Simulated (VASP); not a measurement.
# Sb3As (I4/mmm) in VASP: single point with PBE

Aim: the single point of Sb3As with PBE.

All numbers are computed with VASP 6.6.1; they aren't measurements. Logs are shortened: lines on timing, memory, paths and dates and some standing lists are left out, and cuts for length are marked.

## (1) The cell of the first run

It takes space group I4/mmm (No. 139, tetragonal). Conventional cell: a = 4.545 Å, b = 4.545 Å, c = 10.152 Å, α = 90.00°, β = 90.00°, γ = 90.00°. Sb (site symmetry 4/mmm) has 4 As at 3.21 Å and 8 Sb at 3.41 Å within 4.2 Å. Sb (site symmetry -4m2) has 8 Sb at 3.21 to 3.41 Å and 4 As at 3.41 Å within 4.2 Å. As (site symmetry 4/mmm) has 12 Sb at 3.21 to 3.41 Å within 4.2 Å.

## (2) Single point, PBE

Input file INCAR:

```
PREC = Accurate ; ENCUT = 500
EDIFF = 1E-6 ; ISMEAR = 0
SIGMA = 0.1 ; LREAL = F
LASPH = T ; NELM = 120
ALGO = Normal ; ISIF = 2
LWAVE = F ; LCHARG = F
GGA = PE ; NBANDS = 18
GGA_COMPAT = F
```

Input file KPOINTS:

```
Automatic mesh
0
Gamma
  6 6 6
```

Input file POSCAR:

```
Sb3As
1.0
   -2.2723601679      2.2723601679      5.0759214140
    2.2723601679     -2.2723601679      5.0759214140
    2.2723601679      2.2723601679     -5.0759214140
Sb As
3 1
Direct
    0.5000000000      0.5000000000      0.0000000000
    0.2500000000      0.7500000000      0.5000000000
    0.7500000000      0.2500000000      0.5000000000
    0.0000000000      0.0000000000      0.0000000000
```

Potentials or basis: VASP PAW PBE potentials, release 64 (Sb, As).

Launch:

```bash
cat potpaw_PBE.64/Sb/POTCAR potpaw_PBE.64/As/POTCAR > POTCAR
mpirun -np 1 vasp_std > vasp.out
```

OUTCAR:

```text
PREC = Accurate
   ENCUT = 500
   EDIFF = 1E-6
   ISMEAR = 0
   LREAL = F
   LASPH = T
   NELM = 120
   ISIF = 2
   GGA = PE

 ion  position               nearest neighbor table
   1  0.500  0.500  0.000-   4 3.21   4 3.21   4 3.21   4 3.21   2 3.41   2 3.41   3 3.41   3 3.41
                             3 3.41   2 3.41   3 3.41   2 3.41
   2  0.250  0.750  0.500-   3 3.21   3 3.21   3 3.21   3 3.21   1 3.41   1 3.41   1 3.41   1 3.41

   3  0.750  0.250  0.500-   2 3.21   2 3.21   2 3.21   2 3.21   1 3.41   1 3.41   1 3.41   1 3.41

   4  0.000  0.000  0.000-   1 3.21   1 3.21   1 3.21   1 3.21

  LATTYP: Found a body centered tetragonal cell.
 ALAT       =     4.5447203358
 C/A-ratio  =     2.2337662338

  Lattice vectors:

 A1 = (  -2.2723601679,   2.2723601679,   5.0759214140)
 A2 = (   2.2723601679,  -2.2723601679,   5.0759214140)
 A3 = (   2.2723601679,   2.2723601679,  -5.0759214140)

Analysis of symmetry for initial positions (statically):
=====================================================================
 Subroutine PRICEL returns:
 Original cell was already a primitive cell.

 Routine SETGRP: Setting up the symmetry group for a
 body centered tetragonal supercell.

 Subroutine GETGRP returns: Found 16 space group operations
 (whereof 16 operations were pure point group operations)
 out of a pool of 16 trial point group operations.

The static configuration has the point symmetry D_4h.

Analysis of symmetry for dynamics (positions and initial velocities):
=====================================================================
 Subroutine PRICEL returns:
 Original cell was already a primitive cell.

 Routine SETGRP: Setting up the symmetry group for a
 body centered tetragonal supercell.

 Subroutine GETGRP returns: Found 16 space group operations
 (whereof 16 operations were pure point group operations)
 out of a pool of 16 trial point group operations.

The dynamic configuration has the point symmetry D_4h.

 Subroutine INISYM returns: Found 16 space group operations
 (whereof 16 operations are pure point group operations),
 and found     1 'primitive' translations

----------------------------------------------------------------------------------------

                                     Primitive cell

  volume of cell :     104.8405

  direct lattice vectors                    reciprocal lattice vectors
    -2.272360168  2.272360168  5.075921414     0.000000000  0.220035541  0.098504283
     2.272360168 -2.272360168  5.075921414     0.220035541  0.000000000  0.098504283
     2.272360168  2.272360168 -5.075921414     0.220035541  0.220035541  0.000000000

  length of vectors
     6.007680057  6.007680057  6.007680057     0.241078272  0.241078272  0.311177247

  position of ions in fractional coordinates (direct lattice)
     0.500000000  0.500000000  0.000000000
     0.250000000  0.750000000  0.500000000
     0.750000000  0.250000000  0.500000000
     0.000000000  0.000000000  0.000000000

  ion indices of the primitive-cell ions
   primitive index   ion index
                 1           1
                 2           2
                 3           3
                 4           4

----------------------------------------------------------------------------------------

 KPOINTS: Automatic mesh

Automatic generation of k-mesh.
 Grid dimensions read from file:
 generate k-points for:    6    6    6

 Generating k-lattice:

  Cartesian coordinates                     Fractional coordinates (reciprocal lattice)
     0.000000000  0.036672590  0.016417381     0.166666667  0.000000000 -0.000000000
     0.036672590  0.000000000  0.016417381     0.000000000  0.166666667 -0.000000000
     0.036672590  0.036672590  0.000000000     0.000000000  0.000000000  0.166666667

  Length of vectors
     0.040179712  0.040179712  0.051862874

  Shift w.r.t. Gamma in fractional coordinates (k-lattice)
     0.000000000  0.000000000  0.000000000

 Subroutine IBZKPT returns following result:
 ===========================================

 Found     30 irreducible k-points:

 Following reciprocal coordinates:
            Coordinates               Weight
  0.000000  0.000000  0.000000      1.000000
  0.166667  0.000000 -0.000000      8.000000
  0.333333 -0.000000  0.000000      8.000000
  0.500000 -0.000000  0.000000      4.000000
  0.166667  0.166667  0.000000      8.000000
  0.333333  0.166667  0.000000     16.000000
[... 16 lines left out ...]
 -0.333333 -0.333333  0.166667      8.000000
 -0.166667 -0.333333  0.166667      8.000000
 [... further k-points ...]
   k-points           NKPTS =     30   k-points in BZ     NKDIM =     30   number of bands    NBANDS=     18
   number of dos      NEDOS =    301   number of ions     NIONS =      4
   total plane-waves  NPLWV = 110592
   dimension x,y,z NGX =    48 NGY =   48 NGZ =   48
   dimension x,y,z NGXF=    96 NGYF=   96 NGZF=   96
   ions per type =               3   1
   NGX,Y,Z   is equivalent  to a cutoff of  13.28, 13.28, 13.28 a.u.
   NGXF,Y,Z  is equivalent  to a cutoff of  26.57, 26.57, 26.57 a.u.
 SYSTEM =  unknown system
   PREC   = accura    normal or accurate (medium, high low for compatibility)
   ISTART =      0    job   : 0-new  1-cont  2-samecut
   ICHARG =      2    charge: 1-file 2-atom 10-const
   ISPIN  =      1    spin polarized calculation?
   LNONCOLLINEAR =      F non collinear calculations
   LSORBIT =      F    spin-orbit coupling
   LASPH  =      T    aspherical Exc in radial PAW
   ENCUT  =  500.0 eV  36.75 Ry    6.06 a.u.  10.95 10.95 10.95*2*pi/ulx,y,z
   NELM   =    120;   NELMIN=  2; NELMDL= -5     # of ELM steps
   EDIFF  = 0.1E-05   stopping-criterion for ELM
   LREAL  =      F    real-space projection
   EDIFFG = 0.1E-04   stopping-criterion for IOM
   NSW    =      0    number of steps for IOM
   IBRION =     -1    ionic relax: 0-MD 1-quasi-New 2-CG
   NFREE  =      0    steps in history (QN), initial steepest desc. (CG)
   ISIF   =      2    stress and relaxation
   ISYM   =      2    0-nonsym 1-usesym 2-fastsym
   POTIM  = 0.5000    time-step for ionic-motion
   TEBEG  =    0.0;   TEEND  =   0.0 temperature during run
   PSTRESS=    0.0 pullay stress
   NELECT =      20.0000    total number of electrons
   NUPDOWN=      -1.0000    fix difference up-down
   EMIN   =  10.00;   EMAX   =-10.00  energy-range for DOS
   EFERMI =   0.00;   METHOD = LEGACY
   ISMEAR =     0;   SIGMA  =   0.10  broadening in eV -4-tet -1-fermi 0-gaus
   EFERMI_NEDOS =   21; number of points for ismear=-14 and -15
   IALGO  =     38    algorithm
   IMIX   =      4    mixing-type and parameters
     AMIX     =   0.40;   BMIX     =  1.00
     AMIX_MAG =   1.60;   BMIX_MAG =  1.00
  volume/ion in A,a.u.               =      26.21       176.87
  Fermi-wavevector in a.u.,A,eV,Ry     =   0.942414  1.780904 12.083936  0.888144
  Thomas-Fermi vector in A             =   2.070021
   LORBIT       =      0    0 simple, 1 ext, 2 COOP (PROOUT), +10 PAW based schemes
   GGA     = PE    functional components
   LHFCALC =     F    Hartree Fock is set to
   AEXX    =    0.0000 exact exchange contribution
   IVDW    =     0    specifies the selected vdW correction
   LEPSILON=     F    determine dielectric tensor
   LRPA    =     F    only Hartree local field effects (RPA)
 non-spin polarized calculation
 Gauss-broadening in eV      SIGMA  =   0.10
  energy-cutoff  :      500.00
  volume of cell :      104.84
 maximum number of plane-waves:      2730
 NGX is ok and might be reduce to    48

 number of electron      19.9999999 magnetization

 Free energy of the ion-electron system (eV)
  ---------------------------------------------------
  ext. energy  EPLUGINS =         0.00000000
  ---------------------------------------------------
  free energy    TOTEN  =       -15.59980333 eV

  energy without entropy =      -15.58555913  energy(sigma->0) =      -15.59268123

 E-fermi :   7.5174     XC(G=0): -10.1211

 val. band max:        7.4788183024   @ k =  -0.3333   0.3333   0.3333
 cond. band min:       7.5450271024   @ k =  -0.3333   0.1667  -0.0000
 fundamental gap:      0.0662088000
 Fermi energy:         7.5173836884

 k-point     1 :       0.0000    0.0000    0.0000
  band No.  band energies     occupation
      1      -5.5153      2.00000
      2      -1.6074      2.00000
      3      -0.0086      2.00000
      4       0.7400      2.00000
      5       2.2606      2.00000
      6       4.4110      2.00000
[... 10 lines left out ...]
     17      12.8255      0.00000
     18      13.1131      0.00000

 k-point     2 :       0.1667    0.0000   -0.0000
  band No.  band energies     occupation
      1      -5.2855      2.00000
      2      -1.7150      2.00000
      3      -0.4361      2.00000
      4       0.1377      2.00000
      5       2.7310      2.00000
      6       4.2555      2.00000
[... 10 lines left out ...]
     17      13.7438      0.00000
     18      14.0915      0.00000

 k-point     3 :       0.3333   -0.0000    0.0000
  band No.  band energies     occupation
      1      -4.6089      2.00000
      2      -2.2096      2.00000
      3      -1.3628      2.00000
      4      -0.5852      2.00000
      5       3.7448      2.00000
      6       4.4417      2.00000
[... 10 lines left out ...]
     17      13.1776      0.00000
     18      14.7985      0.00000

 k-point     4 :       0.5000   -0.0000    0.0000
  band No.  band energies     occupation
      1      -3.7159      2.00000
      2      -3.2694      2.00000
      3      -1.5392      2.00000
      4      -0.8506      2.00000
      5       4.2405      2.00000
      6       4.5935      2.00000
[... 375 lines left out ...]
      4      -0.2230      2.00000
      5       4.0570      2.00000
      6       4.6983      2.00000
[... 10 lines left out ...]
     17      13.5027      0.00000
     18      13.7169      0.00000

 k-point    23 :      -0.3333   -0.3333    0.1667
  band No.  band energies     occupation
      1      -4.5429      2.00000
      2      -2.8596      2.00000
      3      -1.0805      2.00000
      4      -0.4361      2.00000
      5       3.8051      2.00000
      6       4.1674      2.00000
[... 10 lines left out ...]
     17      12.1933      0.00000
     18      12.5645      0.00000

 k-point    24 :      -0.1667   -0.3333    0.1667
  band No.  band energies     occupation
      1      -4.9848      2.00000
      2      -2.5017      2.00000
      3      -0.8380      2.00000
      4       0.1781      2.00000
      5       3.6165      2.00000
      6       4.1431      2.00000
[... 10 lines left out ...]
     17      12.3021      0.00000
     18      13.4312      0.00000

 [... further k-points ...]
[... 5 lines left out ...]
  --------------------------------------------------------------------------------------
  -------------------------------------------------------------------------------------
  Total       -2.3419891     -2.3419891      0.7000880      0.0000000      0.0000000      0.0000000
  in kB      -35.7903737    -35.7903737     10.6987734      0.0000000      0.0000000      0.0000000
  external PRESSURE =     -20.2939913 kB  Pullay stress =       0.0000000 kB

 VOLUME and BASIS-vectors are now :
 -----------------------------------------------------------------------------
  energy-cutoff  :      500.00
  volume of cell :      104.84
      direct lattice vectors                 reciprocal lattice vectors
    -2.272360168  2.272360168  5.075921414     0.000000000  0.220035541  0.098504283
     2.272360168 -2.272360168  5.075921414     0.220035541  0.000000000  0.098504283
     2.272360168  2.272360168 -5.075921414     0.220035541  0.220035541  0.000000000

 POSITION                                       TOTAL-FORCE (eV/Angst)
 -----------------------------------------------------------------------------------
      0.00000      0.00000      5.07592         0.000000      0.000000     -0.000000
      2.27236      0.00000      2.53796        -0.000000     -0.000000      0.000000
      0.00000      2.27236      2.53796        -0.000000      0.000000     -0.000000
      0.00000      0.00000      0.00000         0.000000      0.000000     -0.000000
 -----------------------------------------------------------------------------------
    total drift:                                0.000000     -0.000000      0.000000

  FREE ENERGIE OF THE ION-ELECTRON SYSTEM (eV)
  ---------------------------------------------------
  free  energy   TOTEN  =       -15.5998033337 eV

  energy  without entropy=      -15.5855591264  energy(sigma->0) =      -15.59268123
```

Run time: 60 s. Hardware: 1 thread of Intel Xeon 8481C, shared host; peak memory 0.33 GiB.

Results:

```yaml
Free_energy: -15.5998 eV
Pressure: -2.0 GPa
Band_gap_on_the_k_mesh: zero (bands 10 and 11 overlap by 1.69 eV)
```

Stress tensor (GPa, compression positive):
```
-3.58  0.00  0.00
 0.00 -3.58  0.00
 0.00  0.00  1.07
```

Caveat: spin-orbit coupling is left out, which moves the levels of the heavy elements.

The gap in the log of VASP goes by the Fermi energy; the results here count the filled bands.